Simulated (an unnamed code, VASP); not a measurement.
One calculation of FeO, two programs

```
CELL_PARAMETERS angstrom
1.51882 0.87689 2.51958
-1.51882 0.87689 2.51958
0.00000 -1.75378 2.51958
ATOMIC_POSITIONS crystal
Fe 0.00349 0.00059 0.00193
O 0.48174 0.51863 0.48149
```

Change from the starting cell: atoms moved at random, drawn with an rms of 0.05 Å.

Alike in both runs: task single point; functional PBEsol; k mesh 11 × 11 × 11; occupations fermi-dirac, width 0.05 eV; collinear spin.

|  | VASP | unnamed code |
| --- | --- | --- |
| version | VASP 6.6.1 | unnamed code |
| potentials or method | VASP PAW PBE potentials, release 64 (Fe, O), cutoff 520 eV | all-electron LAPW, scalar-relativistic |

The unnamed code gave:

| Quantity | Value |
| --- | --- |
| gap on the k mesh at the Fermi level (eV) | none |
| pressure (GPa) | -8.8 |
| traceless stress, the component that is largest in VASP (GPa) | 0.86 |
| rms of the force components (eV/Å) | 0.130 |
| net moment per atom (μB) | 2.00 |
| size of the moment on the site where the two differ most (μB) | 3.59 |

Which values does VASP return?

gap on the k mesh at the Fermi level (eV): none; pressure (GPa): -8.5; traceless stress, the component that is largest in VASP (GPa): 0.88; rms of the force components (eV/Å): 0.138; net moment per atom (μB): 2.00; size of the moment on the site where the two differ most (μB): 3.61.

VASP's potentials were made for PBE, not for PBEsol. Site moments also hang on the region over which each program counts them. Atom by atom the forces differ by 0.008 eV/Å (rms over components). A gap of «none» marks a metal or a gap that the smearing closes. The unnamed code ran all-electron here, and VASP with PAW potentials.

Time and hardware:

- unnamed code: 182 s of wall time on 2 threads of an Arm Neoverse V2, started by `dft run input.yaml --threads 2 --pin off --max-ram 6144MiB --backend cpu --events-out ev --progress --plain --runs-dir out`.

Each run was timed once on a shared host, so it is rough. A time includes anything else that the run computed. The unnamed code was a development build. These times show the scale of the cost.
